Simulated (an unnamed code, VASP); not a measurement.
**Two plane-wave programs on FeSi**

Contents of INCAR:

```
SYSTEM = FeSi
  ALGO = Normal
  EDIFF = 1E-6
  EDIFFG = -0.001
  ENCUT = 600
  GGA = PS
  IBRION = 2
  ISIF = 3
  ISMEAR = 0
  LASPH = .True.
  LCHARG = .False.
  LREAL = .False.
  LWAVE = .False.
  NELM = 60
  NSW = 80
  PREC = Accurate
  SIGMA = 0.01
```

The input KPOINTS:

```
k-points
0
Gamma
  8 8 8
  0 0 0
```

File POSCAR:

```
FeSi
1.0
    4.4033431758      0.0000000000      0.0000000000
    0.0000000000      4.4033431758      0.0000000000
    0.0000000000      0.0000000000      4.4033431758
Fe Si
4 4
Direct
    0.1368676577      0.1368676577      0.1368676577
    0.3631323423      0.8631323423      0.6368676577
    0.6368676577      0.3631323423      0.8631323423
    0.8631323423      0.6368676577      0.3631323423
    0.8409920574      0.8409920574      0.8409920574
    0.6590079426      0.1590079426      0.3409920574
    0.3409920574      0.6590079426      0.1590079426
    0.1590079426      0.3409920574      0.6590079426
```

Input for the unnamed code:

```yaml
crystal:
  lattice:
    - [4.4033431758, 0.0, 0.0]
    - [0.0, 4.4033431758, 0.0]
    - [0.0, 0.0, 4.4033431758]
  atoms:
    - { symbol: Fe, position: [0.1368676577, 0.1368676577, 0.1368676577] }
    - { symbol: Fe, position: [0.3631323423, 0.8631323423, 0.6368676577] }
    - { symbol: Fe, position: [0.6368676577, 0.3631323423, 0.8631323423] }
    - { symbol: Fe, position: [0.8631323423, 0.6368676577, 0.3631323423] }
    - { symbol: Si, position: [0.8409920574, 0.8409920574, 0.8409920574] }
    - { symbol: Si, position: [0.6590079426, 0.1590079426, 0.3409920574] }
    - { symbol: Si, position: [0.3409920574, 0.6590079426, 0.1590079426] }
    - { symbol: Si, position: [0.1590079426, 0.3409920574, 0.6590079426] }
basis:
  ecutwfc: 420
kpoints:
  mp_grid: { grid: [8, 8, 8] }
hamiltonian:
  xc: pbesol
scf:
  occupations: { method: gaussian, width: 0.01 }
output:
  forces: true
  stress: true
  eigenvalues: true
relax:
  adjacent_minimum: "off"
  f_tol: 0.001
  max_steps: 60
  cell: { stress_tol: 0.01 }
```

Alike in both runs: task relaxation of cell and atoms; functional PBEsol; k mesh 8 × 8 × 8; occupations gaussian, width 0.01 eV; no spin polarisation.

|  | VASP | unnamed code |
| --- | --- | --- |
| version | VASP 6.6.1 | unnamed code |
| potentials or method | VASP PAW PBE potentials, release 64 (Fe, Si) | scalar-relativistic, plane waves, PAW |
| plane-wave cutoff (eV) | 600 | 420 |
| valence electrons in the cell | 48 | 80 |

```tsv
	VASP	unnamed code	unnamed code less VASP
gap on the k mesh at the Fermi level, each at its own relaxed structure (eV)	0.14	0.15	+0.010
relaxed volume (Å³/atom)	10.69	10.67	-0.021
relaxed length of the cell vector where the two differ most in proportion (Å)	4.406	4.403	-0.0028
```

VASP's potentials were made for PBE, not for PBEsol. VASP's potentials hold 48 valence electrons a cell and the unnamed code's 80, so a difference there can come from the potentials and not from the codes.

Cost of the runs:

- unnamed code: 26 s of wall time on 2 threads of an Arm Neoverse V1, started by `dft run input.yaml --threads 2 --pin off --max-ram 5120MiB --backend cpu --events-out ev --progress --plain --runs-dir out`.

Each time is that of a single run on a host shared with other jobs, which can slow it. The unnamed code's time covers its whole relaxation, of 2 steps. The unnamed code was a development build.
